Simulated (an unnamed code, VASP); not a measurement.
One calculation of Sr2Ge2As, two programs

```
Sr Ge As
1.0
     4.28149    0.00000    0.00000
    -2.14075    3.70788    0.00000
     0.00000    0.00000    9.44095
Sr Ge As
2 2 1
Direct
  0.33333 0.66667 0.18824
  0.66667 0.33333 0.81176
  0.33333 0.66667 0.55143
  0.66667 0.33333 0.44858
  0.00000 0.00000 0.00000
```

Change from the starting cell: relaxed end of: species swapped into the Pr2SeO2 type (P-3m1, No. 164).

Alike in both runs: functional PBE; k mesh 12 × 12 × 4; occupations gaussian, width 0.1 eV; no spin polarisation.

The unnamed code relaxed the structure, and its values are those at the end. VASP's run is a single point on that final structure, the one shown.

|  | VASP | unnamed code |
| --- | --- | --- |
| version | VASP 6.6.1 | unnamed code |
| potentials or method | VASP PAW PBE potentials, release 64 (Sr_sv, Ge_d, As) | scalar-relativistic, plane waves, PAW |
| plane-wave cutoff (eV) | 520 | 420 |
| valence electrons in the cell | 53 | 63 |

|  | VASP | unnamed code | unnamed code less VASP |
| --- | --- | --- | --- |
| gap on the k mesh at the Fermi level (eV) | none | none | - |
| pressure (GPa) | 0.1 | 0.0 | -0.09 |
| rms of the force components (eV/Å) | 0.006 | 0.001 | -0.0057 |

A gap of «none» marks a metal or a gap that the smearing closes. VASP's potentials hold 53 valence electrons a cell and the unnamed code's 63, so a difference there can come from the potentials and not from the codes.

Cost of the runs:

- unnamed code: 28 s of wall time on 1 thread of an Intel Xeon 6975P-C (Granite Rapids), started by `dft run input.yaml --threads 1 --pin off --max-ram 3072MiB --backend cpu --events-out ev --progress --plain --runs-dir out`.

Each run was timed once on a shared host, so it is rough. The unnamed code's time covers its whole relaxation, of 2 steps. The unnamed code was a development build. These times show the scale of the cost.
